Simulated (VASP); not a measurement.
Set up this calculation in VASP 6.6.1, as the native input.

| Quantity | Value |
| --- | --- |
| Task | single point |
| Functional | PBE0 |
| Potentials or basis | VASP PAW PBE potentials, release 64 (Si, C) |
| Cutoff | 520 eV |
| k mesh | 2 × 2 × 2 |
| Occupations | gaussian, width 0.01 eV |
| Spin | no spin polarisation |
| Dipole correction | no |
| Grid for exact exchange (PRECFOCK) | Normal |
| Further INCAR settings | ALGO = Normal; EDIFF = 1e-06; NBANDS = 11 |

Crystal: SiC.

```
Si C
1.0
     0.00000    2.10370    2.10370
     2.10370    0.00000    2.10370
     2.10370    2.10370    0.00000
Si C
1 1
Direct
  0.00000 0.00000 0.00000
  0.27200 0.25000 0.23600
```

The input as run:

POSCAR

```
SiC
1.0
    0.0000000000      2.1037000000      2.1037000000
    2.1037000000      0.0000000000      2.1037000000
    2.1037000000      2.1037000000      0.0000000000
Si C
1 1
Direct
    0.0000000000      0.0000000000      0.0000000000
    0.2720000000      0.2500000000      0.2360000000
```

INCAR.step1

```
PREC     = Accurate       # precision mode
ENCUT    = 520            # plane-wave cutoff, eV
EDIFF    = 1E-5           # SCF threshold, eV
ISMEAR   = 0              # smearing method
SIGMA    = 0.01           # smearing width, eV
LREAL    = False          # projectors in reciprocal space
LASPH    = True           # aspherical terms in the spheres
NELM     = 120            # most SCF steps
ALGO     = Normal         # electronic algorithm
ISIF     = 2              # what is computed and relaxed
LWAVE    = True           # write WAVECAR
NBANDS   = 11             # bands
GGA      = PE             # functional
GGA_COMPAT= False
```

INCAR.step2

```
PREC     = Accurate       # precision mode
ENCUT    = 520            # plane-wave cutoff, eV
EDIFF    = 1E-6           # SCF threshold, eV
ISMEAR   = 0              # smearing method
SIGMA    = 0.01           # smearing width, eV
LREAL    = False          # projectors in reciprocal space
LASPH    = True           # aspherical terms in the spheres
NELM     = 120            # most SCF steps
ALGO     = Normal         # electronic algorithm
ISIF     = 2              # what is computed and relaxed
LWAVE    = False          # write WAVECAR
LCHARG   = True           # write CHGCAR
GGA      = PE             # functional
LHFCALC  = True           # exact exchange
AEXX     = 0.25           # exact-exchange fraction
PRECFOCK = Normal       
LELF     = True           # ELF
LVHAR    = True         
NBANDS   = 11             # bands
ISTART   = 1            
GGA_COMPAT= False
```

KPOINTS

```
regular mesh
0
Gamma
  2 2 2
```

Potentials or basis: VASP PAW PBE potentials, release 64 (Si, C).

Command:

```console
$ cat potpaw_PBE.64/Si/POTCAR potpaw_PBE.64/C/POTCAR > POTCAR
$ cp INCAR.step1 INCAR
$ mpirun -np 1 vasp_std > vasp.out
$ cp INCAR.step2 INCAR
$ mpirun -np 1 vasp_std > vasp.out
```

Results of the run:

```json
{"Pressure": "37.6 GPa", "Largest force": "1.586 eV/Å", "Band gap on the k mesh": "2.81 eV, indirect (least direct gap 6.70 eV)"}
```

Caveat: the k points lie up to 1.29 Å⁻¹ apart; the PAW data sets were made with another functional, which shifts forces and pressure a little.

Wall time 24 s on 1 thread of Intel Xeon 8259CL, with other jobs on the host, peak memory 0.13 GiB.
